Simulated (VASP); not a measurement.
# GaN (P6_3mc) in VASP: further runs

The runs below take GaN through single point, with PBE.

All numbers are computed with VASP 6.6.1; they aren't measurements. Logs are shortened: lines on timing, memory, paths and dates and some standing lists are left out, and cuts for length are marked.

### Step 1. The cell of the first run

It takes space group P6_3mc (No. 186, hexagonal). The conventional cell has a = 2.992 Å, b = 2.992 Å, c = 4.884 Å, α = 90.00°, β = 90.00°, γ = 120.00°. Within 2.4 Å of Ga (site symmetry 3m) lie 4 N at 1.83 Å. Within 2.4 Å of N (site symmetry 3m) lie 4 Ga at 1.83 Å.

### Step 2. Single point, PBE

INCAR

```
PREC = Accurate
ENCUT = 520
EDIFF = 1E-6
ISMEAR = 0
SIGMA = 0.02
LREAL = False
LASPH = True
NELM = 100
ALGO = Normal
ISIF = 2
LWAVE = False
LCHARG = False
GGA = PE
NBANDS = 26
```

KPOINTS

```
regular mesh
0
Gamma
  12 12 6
```

POSCAR

```
GaN
1.0
    2.9917806367      0.0000000000      0.0000000000
   -1.4958903184      2.5909580339      0.0000000000
    0.0000000000      0.0000000000      4.8842274051
Ga N
2 2
Direct
    0.6666666667      0.3333333333      0.4996992641
    0.3333333333      0.6666666667      0.9996992641
    0.6666666667      0.3333333333      0.8753007359
    0.3333333333      0.6666666667      0.3753007359
```

Potentials or basis: VASP PAW PBE potentials, release 64 (Ga_d, N).

Run with:

```console
$ cat potpaw_PBE.64/Ga_d/POTCAR potpaw_PBE.64/N/POTCAR > POTCAR
$ mpirun -np 1 vasp_std > vasp.out
```

OUTCAR:

```text
PREC = Accurate
   ENCUT = 520
   EDIFF = 1E-6
   ISMEAR = 0
   LREAL = False
   LASPH = True
   NELM = 100
   ISIF = 2
   GGA = PE

 ion  position               nearest neighbor table
   1  0.667  0.333  0.500-   4 1.83   4 1.83   4 1.83   3 1.83
   2  0.333  0.667  1.000-   3 1.83   3 1.83   3 1.83   4 1.83
   3  0.667  0.333  0.875-   2 1.83   2 1.83   2 1.83   1 1.83
   4  0.333  0.667  0.375-   1 1.83   1 1.83   1 1.83   2 1.83

  LATTYP: Found a hexagonal cell.
 ALAT       =     2.9917806367
 C/A-ratio  =     1.6325486385

  Lattice vectors:

 A1 = (   2.9917806367,   0.0000000000,   0.0000000000)
 A2 = (  -1.4958903184,   2.5909580339,   0.0000000000)
 A3 = (   0.0000000000,   0.0000000000,   4.8842274051)

Analysis of symmetry for initial positions (statically):
=====================================================================
 Subroutine PRICEL returns:
 Original cell was already a primitive cell.

 Routine SETGRP: Setting up the symmetry group for a
 hexagonal supercell.

 Subroutine GETGRP returns: Found 12 space group operations
 (whereof  6 operations were pure point group operations)
 out of a pool of 24 trial point group operations.

The static configuration has the point symmetry C_3v.
 The point group associated with its full space group is C_6v.

Analysis of symmetry for dynamics (positions and initial velocities):
=====================================================================
 Subroutine PRICEL returns:
 Original cell was already a primitive cell.

 Routine SETGRP: Setting up the symmetry group for a
 hexagonal supercell.

 Subroutine GETGRP returns: Found 12 space group operations
 (whereof  6 operations were pure point group operations)
 out of a pool of 24 trial point group operations.

The dynamic configuration has the point symmetry C_3v.
 The point group associated with its full space group is C_6v.

 Subroutine INISYM returns: Found 12 space group operations
 (whereof  6 operations are pure point group operations),
 and found     1 'primitive' translations

----------------------------------------------------------------------------------------

                                     Primitive cell

  volume of cell :      37.8605
[... 83 lines left out ...]
 SYSTEM =  unknown system
   PREC   = accura    normal or accurate (medium, high low for compatibility)
   ISTART =      0    job   : 0-new  1-cont  2-samecut
   ICHARG =      2    charge: 1-file 2-atom 10-const
   ISPIN  =      1    spin polarized calculation?
   LNONCOLLINEAR =      F non collinear calculations
   LSORBIT =      F    spin-orbit coupling
   LASPH  =      T    aspherical Exc in radial PAW
   ENCUT  =  520.0 eV  38.22 Ry    6.18 a.u.   5.56  5.56  9.08*2*pi/ulx,y,z
   NELM   =    100;   NELMIN=  2; NELMDL= -5     # of ELM steps
   EDIFF  = 0.1E-05   stopping-criterion for ELM
   LREAL  =      F    real-space projection
   EDIFFG = 0.1E-04   stopping-criterion for IOM
   NSW    =      0    number of steps for IOM
   IBRION =     -1    ionic relax: 0-MD 1-quasi-New 2-CG
   NFREE  =      0    steps in history (QN), initial steepest desc. (CG)
   ISIF   =      2    stress and relaxation
   ISYM   =      2    0-nonsym 1-usesym 2-fastsym
   POTIM  = 0.5000    time-step for ionic-motion
   TEBEG  =    0.0;   TEEND  =   0.0 temperature during run
   PSTRESS=    0.0 pullay stress
   NELECT =      36.0000    total number of electrons
   NUPDOWN=      -1.0000    fix difference up-down
   EMIN   =  10.00;   EMAX   =-10.00  energy-range for DOS
   EFERMI =   0.00;   METHOD = LEGACY
   ISMEAR =     0;   SIGMA  =   0.02  broadening in eV -4-tet -1-fermi 0-gaus
   EFERMI_NEDOS =   21; number of points for ismear=-14 and -15
   IALGO  =     38    algorithm
   IMIX   =      4    mixing-type and parameters
     AMIX     =   0.40;   BMIX     =  1.00
     AMIX_MAG =   1.60;   BMIX_MAG =  1.00
  volume/ion in A,a.u.               =       9.47        63.87
  Fermi-wavevector in a.u.,A,eV,Ry     =   1.609831  3.042140 35.260265  2.591556
  Thomas-Fermi vector in A             =   2.705478
   LORBIT       =      0    0 simple, 1 ext, 2 COOP (PROOUT), +10 PAW based schemes
   GGA     = PE    functional components
   LHFCALC =     F    Hartree Fock is set to
   AEXX    =    0.0000 exact exchange contribution
   IVDW    =     0    specifies the selected vdW correction
   LEPSILON=     F    determine dielectric tensor
   LRPA    =     F    only Hartree local field effects (RPA)
 non-spin polarized calculation
 Gauss-broadening in eV      SIGMA  =   0.02
  energy-cutoff  :      520.00
  volume of cell :       37.86
 maximum number of plane-waves:      1039
 NGX is ok and might be reduce to    24

 number of electron      36.0000033 magnetization

 Free energy of the ion-electron system (eV)
  ---------------------------------------------------
  ext. energy  EPLUGINS =         0.00000000
  ---------------------------------------------------
  free energy    TOTEN  =       -22.91256328 eV

  energy without entropy =      -22.91256328  energy(sigma->0) =      -22.91256328

 E-fermi :   7.7924     XC(G=0): -12.7151

 val. band max:        7.6029285300   @ k =   0.0000   0.0000   0.0000
 cond. band min:      10.7551899786   @ k =   0.0000   0.0000   0.0000
 fundamental gap:      3.1522614486
 Fermi energy:         7.7923931837

 k-point     1 :       0.0000    0.0000    0.0000
  band No.  band energies     occupation
      1     -10.1982      2.00000
      2      -8.6647      2.00000
      3      -6.1656      2.00000
      4      -6.1382      2.00000
      5      -6.1382      2.00000
      6      -6.0302      2.00000
[... 685 lines left out ...]
     25      20.0967      0.00000
     26      22.4795      0.00000

 [... further k-points ...]
[... 5 lines left out ...]
  --------------------------------------------------------------------------------------
  -------------------------------------------------------------------------------------
  Total       14.0665242     14.0665241     14.0879131     -0.0000000      0.0000000      0.0000000
  in kB      595.2664101    595.2664101    596.1715447     -0.0000000      0.0000000      0.0000000
  external PRESSURE =     595.5681216 kB  Pullay stress =       0.0000000 kB

 VOLUME and BASIS-vectors are now :
 -----------------------------------------------------------------------------
  energy-cutoff  :      520.00
  volume of cell :       37.86
      direct lattice vectors                 reciprocal lattice vectors
     2.991780637  0.000000000  0.000000000     0.334249105  0.192978811  0.000000000
    -1.495890318  2.590958034  0.000000000     0.000000000  0.385957621  0.000000000
     0.000000000  0.000000000  4.884227405     0.000000000  0.000000000  0.204740672

 POSITION                                       TOTAL-FORCE (eV/Angst)
 -----------------------------------------------------------------------------------
      1.49589      0.86365      2.44064        -0.000000     -0.000000      0.000540
     -0.00000      1.72731      4.88276        -0.000000     -0.000000      0.000540
      1.49589      0.86365      4.27517        -0.000000     -0.000000     -0.000540
     -0.00000      1.72731      1.83305         0.000000      0.000000     -0.000540
 -----------------------------------------------------------------------------------
    total drift:                               -0.000001     -0.000001     -0.000440

  FREE ENERGIE OF THE ION-ELECTRON SYSTEM (eV)
  ---------------------------------------------------
  free  energy   TOTEN  =       -22.9125632831 eV

  energy  without entropy=      -22.9125632831  energy(sigma->0) =      -22.91256328
```

stdout:

```text
POSCAR found type information on POSCAR GaN
 POSCAR found :  2 types and       4 ions
 scaLAPACK will be used
 LDA part: xc-table for (Slater+PW92), standard interpolation
 POSCAR, INCAR and KPOINTS ok, starting setup
 FFT: planning ... GRIDC
 FFT: planning ... GRID_SOFT
 FFT: planning ... GRID
 WAVECAR not read
 entering main loop
```

Wall time 48 s (1 thread of Intel Xeon Platinum 8259CL at 2.50GHz (Skylake/Cascade Lake), shared host); peak memory 0.19 GiB.

Results:

| Item | Value |
| --- | --- |
| Free energy | -22.9126 eV |
| Pressure | 59.6 GPa |
| Band gap on the k mesh | 3.15 eV |

Caveat: the cell stands under pressure.

(Continued in part 2 of 3.)
